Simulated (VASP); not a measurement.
# Ge (P1) in VASP: single point with r2SCAN

Aim: the single point of Ge with r2SCAN.

All numbers are computed with VASP 6.6.1; they aren't measurements. Logs are shortened: lines on timing, memory, paths and dates and some standing lists are left out, and cuts for length are marked.

### 1 The cell of the first run

The typed cell holds 4 atoms: a = 4.453 Å, b = 4.378 Å, c = 4.188 Å, α = 93.09°, β = 92.08°, γ = 91.25°.

### 2 Single point, r2SCAN

File POSCAR:

```
Ge
1.0
    4.4517762600     -0.0490951400     -0.0807852400
   -0.0490951400      4.3757125300     -0.1185370200
   -0.0774697500     -0.1136716700      4.1861928900
Ge
4
Direct
    0.0094320000      0.5498500000      0.4735650000
    0.5132150000      0.0348850000      0.4974780000
    0.9894890000      0.9726320000      0.9783640000
    0.4869110000      0.5427050000      0.0211130000
```

File INCAR.step1:

```
ALGO     = Normal         # electronic algorithm
EDIFF    = 1E-5           # SCF threshold, eV
ENCUT    = 550            # plane-wave cutoff, eV
GGA      = PE             # functional
GGA_COMPAT= False        
ISMEAR   = -1             # smearing method
LASPH    = True           # aspherical terms in the spheres
LCHARG   = False          # write CHGCAR
LREAL    = False          # projectors in reciprocal space
LWAVE    = True           # write WAVECAR
NBANDS   = 36             # bands
NELM     = 120            # most SCF steps
PREC     = Accurate       # precision mode
SIGMA    = 0.0439         # smearing width, eV
```

File INCAR.step2:

```
ALGO     = Normal         # electronic algorithm
EDIFF    = 1E-6           # SCF threshold, eV
ENCUT    = 550            # plane-wave cutoff, eV
GGA_COMPAT= False        
ISIF     = 2              # what is computed and relaxed
ISMEAR   = -1             # smearing method
ISTART   = 1            
LASPH    = True           # aspherical terms in the spheres
LCHARG   = False          # write CHGCAR
LMIXTAU  = True         
LREAL    = False          # projectors in reciprocal space
LWAVE    = False          # write WAVECAR
METAGGA  = R2SCAN         # meta-GGA
NBANDS   = 36             # bands
NELM     = 120            # most SCF steps
PREC     = Accurate       # precision mode
SIGMA    = 0.0439         # smearing width, eV
```

File KPOINTS:

```
Automatic mesh
0
Gamma
  4 4 4
  0.5 0.5 0
```

Potentials or basis: VASP PAW PBE potentials, release 64 (Ge_d).

Launch:

```
cat potpaw_PBE.64/Ge_d/POTCAR > POTCAR
cp INCAR.step1 INCAR
mpirun -np 1 vasp_std > vasp.out
cp INCAR.step2 INCAR
mpirun -np 1 vasp_std > vasp.out
```

OUTCAR:

```text
EDIFF = 1E-6
   ENCUT = 550
   ISIF = 2
   ISMEAR = -1
   ISTART = 1
   LASPH = True
   LREAL = False
   METAGGA = R2SCAN
   NELM = 120
   PREC = Accurate

 ion  position               nearest neighbor table
   1  0.009  0.550  0.474-   3 2.74   3 2.85   4 2.90
   2  0.513  0.035  0.497-   4 2.85   3 2.90
   3  0.989  0.973  0.978-   1 2.74   1 2.85   2 2.90   4 2.91
   4  0.487  0.543  0.021-   2 2.85   1 2.90   3 2.91

  LATTYP: Found a triclinic cell.
 ALAT       =     9.9073538196
 B/A-ratio  =     1.0001024738
 C/A-ratio  =     1.3403055395
 COS(alpha) =     0.0000379569
 COS(beta)  =     0.5930565716
 COS(gamma) =     0.8027552712

  Lattice vectors:

 A1 = (  -0.0207205300,   8.8650967300,  -4.4232669300)
 A2 = (  -4.5499665400,   8.8005202000,  -0.1562888000)
 A3 = (   9.0093968800,   4.5048655900,  -8.6524932800)

Analysis of symmetry for initial positions (statically):
=====================================================================
 Subroutine PRICEL returns:
 Original cell was already a primitive cell.

 Routine SETGRP: Setting up the symmetry group for a
 triclinic supercell.

 Subroutine GETGRP returns: Found  1 space group operations
 (whereof  1 operations were pure point group operations)
 out of a pool of  2 trial point group operations.

The static configuration has the point symmetry C_1 .

Analysis of symmetry for dynamics (positions and initial velocities):
=====================================================================
 Subroutine PRICEL returns:
 Original cell was already a primitive cell.

 Routine SETGRP: Setting up the symmetry group for a
 triclinic supercell.

 Subroutine GETGRP returns: Found  1 space group operations
 (whereof  1 operations were pure point group operations)
 out of a pool of  2 trial point group operations.

The dynamic configuration has the point symmetry C_1 .

 Subroutine INISYM returns: Found  1 space group operations
 (whereof  1 operations are pure point group operations),
 and found     1 'primitive' translations

----------------------------------------------------------------------------------------

                                     Primitive cell

  volume of cell :      81.4474

  direct lattice vectors                    reciprocal lattice vectors
     4.451776260 -0.049095140 -0.080785240     0.224735280  0.002636116  0.004230536
    -0.049095140  4.375712530 -0.118537020     0.002636115  0.228733362  0.006259798
    -0.077469750 -0.113671670  4.186192890     0.004411591  0.006527728  0.239139430

  length of vectors
     4.452779857  4.377593118  4.188452426     0.224790553  0.228834187  0.239269180

  position of ions in fractional coordinates (direct lattice)
     0.009432000  0.549850000  0.473565000
     0.513215000  0.034885000  0.497478000
     0.989489000  0.972632000  0.978364000
     0.486911000  0.542705000  0.021113000

  ion indices of the primitive-cell ions
   primitive index   ion index
                 1           1
                 2           2
                 3           3
                 4           4

----------------------------------------------------------------------------------------

 KPOINTS: Automatic mesh

Automatic generation of k-mesh.
 Grid dimensions read from file:
 generate k-points for:    4    4    4

 Generating k-lattice:

  Cartesian coordinates                     Fractional coordinates (reciprocal lattice)
     0.056183820  0.000659029  0.001057634     0.250000000  0.000000000  0.000000000
     0.000659029  0.057183341  0.001564950    -0.000000000  0.250000000  0.000000000
     0.001102898  0.001631932  0.059784858     0.000000000  0.000000000  0.250000000

  Length of vectors
     0.056197638  0.057208547  0.059817295

  Shift w.r.t. Gamma in fractional coordinates (k-lattice)
     0.500000000  0.500000000  0.000000000

 Subroutine IBZKPT returns following result:
 ===========================================

 Found     32 irreducible k-points:

 Following reciprocal coordinates:
            Coordinates               Weight
  0.125000  0.125000  0.000000      2.000000
  0.375000  0.125000 -0.000000      2.000000
 -0.375000  0.125000  0.000000      2.000000
 -0.125000  0.125000  0.000000      2.000000
  0.125000  0.375000  0.000000      2.000000
  0.375000  0.375000 -0.000000      2.000000
[... 16 lines left out ...]
 -0.375000 -0.125000  0.250000      2.000000
 -0.125000 -0.125000  0.250000      2.000000
 [... further k-points ...]
   k-points           NKPTS =     32   k-points in BZ     NKDIM =     32   number of bands    NBANDS=     36
   number of dos      NEDOS =    301   number of ions     NIONS =      4
   total plane-waves  NPLWV =  41472
   dimension x,y,z NGX =    36 NGY =   36 NGZ =   32
   dimension x,y,z NGXF=    72 NGYF=   72 NGZF=   64
   ions per type =               4
   NGX,Y,Z   is equivalent  to a cutoff of  13.44, 13.67, 12.70 a.u.
   NGXF,Y,Z  is equivalent  to a cutoff of  26.88, 27.34, 25.40 a.u.
 SYSTEM =  unknown system
   PREC   = accura    normal or accurate (medium, high low for compatibility)
   ISTART =      1    job   : 0-new  1-cont  2-samecut
   ICHARG =      0    charge: 1-file 2-atom 10-const
   ISPIN  =      1    spin polarized calculation?
   LNONCOLLINEAR =      F non collinear calculations
   LSORBIT =      F    spin-orbit coupling
   LASPH  =      T    aspherical Exc in radial PAW
   ENCUT  =  550.0 eV  40.42 Ry    6.36 a.u.   8.51  8.37  8.01*2*pi/ulx,y,z
   NELM   =    120;   NELMIN=  2; NELMDL=  0     # of ELM steps
   EDIFF  = 0.1E-05   stopping-criterion for ELM
   LREAL  =      F    real-space projection
   EDIFFG = 0.1E-04   stopping-criterion for IOM
   NSW    =      0    number of steps for IOM
   IBRION =     -1    ionic relax: 0-MD 1-quasi-New 2-CG
   NFREE  =      0    steps in history (QN), initial steepest desc. (CG)
   ISIF   =      2    stress and relaxation
   ISYM   =      2    0-nonsym 1-usesym 2-fastsym
   POTIM  = 0.5000    time-step for ionic-motion
   TEBEG  =    0.0;   TEEND  =   0.0 temperature during run
   PSTRESS=    0.0 pullay stress
   NELECT =      56.0000    total number of electrons
   NUPDOWN=      -1.0000    fix difference up-down
   EMIN   =  10.00;   EMAX   =-10.00  energy-range for DOS
   EFERMI =   0.00;   METHOD = LEGACY
   ISMEAR =    -1;   SIGMA  =   0.04  broadening in eV -4-tet -1-fermi 0-gaus
   EFERMI_NEDOS =   21; number of points for ismear=-14 and -15
   IALGO  =     38    algorithm
   IMIX   =      4    mixing-type and parameters
     AMIX     =   0.40;   BMIX     =  1.00
     AMIX_MAG =   1.60;   BMIX_MAG =  1.00
  volume/ion in A,a.u.               =      20.36       137.41
  Fermi-wavevector in a.u.,A,eV,Ry     =   1.444924  2.730511 28.406331  2.087806
  Thomas-Fermi vector in A             =   2.563164
   LORBIT       =      0    0 simple, 1 ext, 2 COOP (PROOUT), +10 PAW based schemes
   METAGGA = R2SCAN    functional components
   LHFCALC =     F    Hartree Fock is set to
   AEXX    =    0.0000 exact exchange contribution
   IVDW    =     0    specifies the selected vdW correction
   LEPSILON=     F    determine dielectric tensor
   LRPA    =     F    only Hartree local field effects (RPA)
 non-spin polarized calculation
  energy-cutoff  :      550.00
  volume of cell :       81.45
 maximum number of plane-waves:      2400
 NGX is ok and might be reduce to    36

 number of electron      55.9999997 magnetization

 Free energy of the ion-electron system (eV)
  ---------------------------------------------------
  ext. energy  EPLUGINS =         0.00000000
  ---------------------------------------------------
  free energy    TOTEN  =       -53.23067260 eV

  energy without entropy =      -53.22226871  energy(sigma->0) =      -53.22647065

 E-fermi :   5.7926     XC(G=0): -11.9555

 val. band max:        5.7806345361   @ k =  -0.1250   0.1250   0.0000
 cond. band min:       5.8954515176   @ k =  -0.1250   0.3750   0.5000
 fundamental gap:      0.1148169815
 Fermi energy:         5.7925988621

 k-point     1 :       0.1250    0.1250    0.0000
  band No.  band energies     occupation
      1     -19.6306      2.00000
      2     -19.6284      2.00000
      3     -19.6242      2.00000
      4     -19.6134      2.00000
      5     -19.5964      2.00000
      6     -19.5874      2.00000
[... 28 lines left out ...]
     35      12.3454      0.00000
     36      13.2777      0.00000

 k-point     2 :       0.3750    0.1250   -0.0000
  band No.  band energies     occupation
      1     -19.6235      2.00000
      2     -19.6101      2.00000
      3     -19.6031      2.00000
      4     -19.5965      2.00000
      5     -19.5905      2.00000
      6     -19.5880      2.00000
[... 28 lines left out ...]
     35      11.6338      0.00000
     36      12.9440      0.00000

 k-point     3 :      -0.3750    0.1250    0.0000
  band No.  band energies     occupation
      1     -19.6238      2.00000
      2     -19.6097      2.00000
      3     -19.6041      2.00000
      4     -19.5976      2.00000
      5     -19.5910      2.00000
      6     -19.5891      2.00000
[... 28 lines left out ...]
     35      11.1981      0.00000
     36      12.6240      0.00000
[... 742 lines left out ...]
 k-point    23 :      -0.3750   -0.1250    0.2500
  band No.  band energies     occupation
      1     -19.6173      2.00000
      2     -19.6089      2.00000
      3     -19.6041      2.00000
      4     -19.5971      2.00000
      5     -19.5867      2.00000
      6     -19.5823      2.00000
[... 28 lines left out ...]
     35      11.4427      0.00000
     36      13.5794      0.00000

 k-point    24 :      -0.1250   -0.1250    0.2500
  band No.  band energies     occupation
      1     -19.6286      2.00000
      2     -19.6208      2.00000
      3     -19.6122      2.00000
      4     -19.6052      2.00000
      5     -19.5900      2.00000
      6     -19.5835      2.00000
[... 28 lines left out ...]
     35      12.6860      0.00000
     36      13.0348      0.00000

 [... further k-points ...]

------------------------ aborting loop because EDIFF is reached ----------------------------------------

  FORCE on cell =-STRESS in cart. coord.  units (eV):
  Direction    XX          YY          ZZ          XY          YZ          ZX
  --------------------------------------------------------------------------------------
  -------------------------------------------------------------------------------------
  Total       -2.2910376     -1.2805178     -0.7638444      0.1708257      0.7960574      0.4165846
  in kB      -45.0677237    -25.1894705    -15.0258235      3.3603654     15.6594969      8.1947667
  external PRESSURE =     -28.4276726 kB  Pullay stress =       0.0000000 kB

 VOLUME and BASIS-vectors are now :
 -----------------------------------------------------------------------------
  energy-cutoff  :      550.00
  volume of cell :       81.45
      direct lattice vectors                 reciprocal lattice vectors
     4.451776260 -0.049095140 -0.080785240     0.224735280  0.002636116  0.004230536
    -0.049095140  4.375712530 -0.118537020     0.002636115  0.228733362  0.006259798
    -0.077469750 -0.113671670  4.186192890     0.004411591  0.006527728  0.239139430

 POSITION                                       TOTAL-FORCE (eV/Angst)
 -----------------------------------------------------------------------------------
     -0.02169      2.35169      1.91649         0.160246      0.060892     -0.123350
      2.24447      0.07090      2.03694         0.176578      0.281152      0.108233
      4.28144      4.09617      3.90039        -0.160982     -0.149298     -0.058273
      2.13934      2.34842     -0.01528        -0.175842     -0.192746      0.073389
 -----------------------------------------------------------------------------------
    total drift:                                0.000636     -0.007605      0.001943

  FREE ENERGIE OF THE ION-ELECTRON SYSTEM (eV)
  ---------------------------------------------------
  free  energy   TOTEN  =       -53.2306725975 eV

  energy  without entropy=      -53.2222687122  energy(sigma->0) =      -53.22647065
```

Run time: 7 min. Hardware: 1 thread of Intel Xeon 8481C, shared host; peak memory 0.24 GiB.

Results:

```yaml
Free_energy: -53.2307 eV
Pressure: -2.8 GPa
Largest_force: 0.349 eV/Å
Band_gap_on_the_k_mesh: zero (bands 28 and 29 overlap by 0.93 eV)
```

Forces in eV/Å, atoms in the order of the input:
```
Ge   0.160  0.061 -0.123
Ge   0.177  0.281  0.108
Ge  -0.161 -0.149 -0.058
Ge  -0.176 -0.193  0.073
```

Caveat: the k points lie up to 0.38 Å⁻¹ apart, too coarse for converged energies and pressures of a metal; the PAW data sets were made with another functional, which shifts forces and pressure a little.

The gap in the log of VASP goes by the Fermi energy; the results here count the filled bands.